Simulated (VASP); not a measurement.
Runs of VASP 6.6.1 on Co. The structure is that of space group P6_3/mmc (No. 194), or close to it. The cells are those of the table. 

```tsv
cell	gap on the mesh (eV)	pressure (GPa)	moment (μB)
a = 2.535, b = 2.535, c = 8.298 Å, angles 90.0, 90.0, 120.0°, 4 atoms	none	-11.8	6.55
a = 2.403, b = 2.403, c = 7.867 Å, angles 90.0, 90.0, 120.0°, 4 atoms	none	26.1	6.19
a = 2.503, b = 2.503, c = 8.195 Å, angles 90.0, 90.0, 120.0°, 4 atoms	none	(d)	6.35
a = 2.471, b = 2.471, c = 8.088 Å, angles 90.0, 90.0, 120.0°, 4 atoms	none	2.5	(a)
a = 2.566, b = 2.566, c = 8.400 Å, angles 90.0, 90.0, 120.0°, 4 atoms	none	-16.4	6.78
a = 2.367, b = 2.367, c = 7.751 Å, angles 90.0, 90.0, 120.0°, 4 atoms	none	42.9	6.17
a = 2.437, b = 2.437, c = 7.979 Å, angles 90.0, 90.0, 120.0°, 4 atoms	none	(b)	(c)
```

Alike in all rows: task single point; level PBE; potentials or basis VASP PAW PBE potentials, release 64 (Co); spin collinear, ferromagnetic start; k mesh 11 × 11 × 3; cutoff (eV) 520; smearing gaussian 0.1 eV.

Question: Fill in the values left out.

Answer: (a) 6.27; (b) 12.9; (c) 6.22; (d) -5.7.

Caveats: the cell stands under tension (at least some runs); the stress differs along the axes, from 23 to 28 GPa (at least some runs); the stress differs along the axes, from 39 to 45 GPa (at least some runs); the cell stands under pressure (at least some runs).

A gap of «none» marks levels without a gap at the run's occupations.

Run times: 7 timed runs behind this (PBE single point; inputs of 4 atoms) took 42 to 56 s of wall time each (median 48 s), on one MPI rank of Intel Xeon 6975P-C (Granite Rapids). Launch command: `mpirun -np 1 vasp_std > vasp.out`. The hosts were shared, so the times are rough.
